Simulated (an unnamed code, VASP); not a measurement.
# One calculation of Cu, two programs

```
Cu
1.0
     2.55616    0.00000    0.00000
    -1.27808    2.21370    0.00000
     0.00000    0.00000    8.34842
Cu
4
Direct
  0.00000 0.00000 0.00000
  0.00000 0.00000 0.50000
  0.33333 0.66667 0.25000
  0.66667 0.33333 0.75000
```

Alike in both runs: task relaxation of cell and atoms; functional RPBE; k mesh 14 × 14 × 4; occupations fermi-dirac, width 0.1 eV; no spin polarisation.

|  | VASP | unnamed code |
| --- | --- | --- |
| version | VASP 6.6.1 | unnamed code |
| potentials or method | VASP PAW PBE potentials, release 64 (Cu) | plane waves (420 eV) with PAW, scalar-relativistic |
| plane-wave cutoff (eV) | 600 | 420 |
| valence electrons in the cell | 44 | 76 |

|  | VASP | unnamed code | unnamed code less VASP |
| --- | --- | --- | --- |
| relaxed volume (Å³/atom) | 12.46 | 12.40 | -0.060 |
| relaxed length of the cell vector where the two differ most in proportion (Å) | 2.603 | 2.599 | -0.0042 |

VASP's potentials were made for PBE, not for RPBE. VASP's potentials hold 44 valence electrons a cell and the unnamed code's 76, so a difference there can come from the potentials and not from the codes.

Cost of the runs:

|  | VASP | unnamed code |
| --- | --- | --- |
| wall time | not given | 26 s |
| run on | 1 core | 2 threads |
| processor | Intel Xeon 6975P-C (Granite Rapids) | Arm Neoverse V1 |
| launch command | `mpirun -np 1 vasp_std > vasp.out` | not recorded |

Each run was timed once on a shared host, so it is rough. The unnamed code's time covers its whole relaxation, of 7 steps. The unnamed code was a development build.
